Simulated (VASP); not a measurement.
Wanted: the native input for a VASP 6.6.1 run.

* Task: single point
* Functional: PBE
* Potentials or basis: VASP PAW PBE potentials, release 64 (Mg, Zr_sv, H)
* Cutoff: 600 eV
* k mesh: 4 × 4 × 6
* Occupations: gaussian, width 0.1 eV
* Spin: no spin polarisation
* Dipole correction: no
* Further INCAR settings: ALGO = Normal; EDIFF = 1e-06; NBANDS = 18

The structure of MgZrH4 lies in POSCAR:

```
MgZrH4
1.0
    2.8340588469     -2.8534953753      0.0000000000
    2.8340588469      2.8534953753      0.0000000000
    0.0000000000      0.0000000000      3.5333491943
Mg Zr H
1 1 4
Direct
    0.5000000000      0.5000000000      0.0000000000
    0.0000000000      0.0000000000      0.5000000000
    0.1709897744      0.1709897744      0.0000000000
    0.8290102256      0.8290102256      0.0000000000
    0.5000000000      0.0000000000      0.5000000000
    0.0000000000      0.5000000000      0.5000000000
```

The cell was generated, and may not be a known phase.

These files were run (other wordings do the same):

INCAR

```
PREC = Accurate
ENCUT = 600
EDIFF = 1E-6
ISMEAR = 0
SIGMA = 0.1
LREAL = False
LASPH = True
NELM = 120
ALGO = Normal
ISIF = 2
LWAVE = False
LCHARG = True
GGA = PE
LELF = True
LVHAR = True
NBANDS = 18
GGA_COMPAT = False
```

KPOINTS

```
regular mesh
0
Gamma
  4 4 6
```

Potentials or basis: VASP PAW PBE potentials, release 64 (Mg, Zr_sv, H).

Command:

```console
$ cat potpaw_PBE.64/Mg/POTCAR potpaw_PBE.64/Zr_sv/POTCAR potpaw_PBE.64/H/POTCAR > POTCAR
$ mpirun -np 1 vasp_std > vasp.out
```

It gave:

```
Pressure               : 0.0 GPa
Largest force          : 0.012 eV/Å
Band gap on the k mesh : zero (bands 9 and 10 overlap by 3.25 eV)
```

Caveat: the k points lie up to 0.39 Å⁻¹ apart, too coarse for converged energies and pressures of a metal.

Wall time 17 s on 1 thread of Intel Xeon 8481C, with other jobs on the host, peak memory 0.2 GiB.
